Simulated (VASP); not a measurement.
Here is a VASP 6.6.1 calculation.

Contents of INCAR:

```
SYSTEM = ZrH2Cl4
ALGO = Normal
EDIFF = 1E-6
ENCUT = 500
GGA = PE
GGA_COMPAT = .FALSE.
ISIF = 2
ISMEAR = 0
LASPH = .TRUE.
LCHARG = .TRUE.
LELF = .TRUE.
LREAL = .FALSE.
LVHAR = .TRUE.
LWAVE = .FALSE.
NBANDS = 30
NELM = 120
PREC = Accurate
SIGMA = 0.15
```

File KPOINTS:

```
k-points
0
G
  3 3 3
  0 0 0
```

File POSCAR:

```
ZrH2Cl4
1.0
   -2.4818472283      2.4818472283      5.6619661127
    2.4818472283     -2.4818472283      5.6619661127
    2.4818472283      2.4818472283     -5.6619661127
Zr H Cl
1 2 4
Direct
    0.5000000000      0.5000000000      0.0000000000
    0.2500000000      0.7500000000      0.5000000000
    0.7500000000      0.2500000000      0.5000000000
    0.0000000000      0.5000000000      0.5000000000
    0.2841985742      0.2841985742      0.0000000000
    0.5000000000      0.0000000000      0.5000000000
    0.7158014258      0.7158014258      0.0000000000
```

Potentials or basis: VASP PAW PBE potentials, release 64 (Zr_sv, H, Cl).

Run with:

```sh
$ cat potpaw_PBE.64/Zr_sv/POTCAR potpaw_PBE.64/H/POTCAR potpaw_PBE.64/Cl/POTCAR > POTCAR
$ mpirun -np 1 vasp_std > vasp.out
```

(1) What does it give for the band gap on the k mesh?

(2) What does it give for the largest force?

Results:

(1) zero (bands 21 and 22 overlap by 0.81 eV).

(2) 0.023 eV/Å.

Caveat: the k points lie up to 0.46 Å⁻¹ apart, too coarse for converged energies and pressures of a metal.

Time and hardware: the PBE single point behind this (7 atoms in its input) took 44 s (wall time) on one MPI rank of Intel Xeon 8481C. The host was shared, so the time is rough.
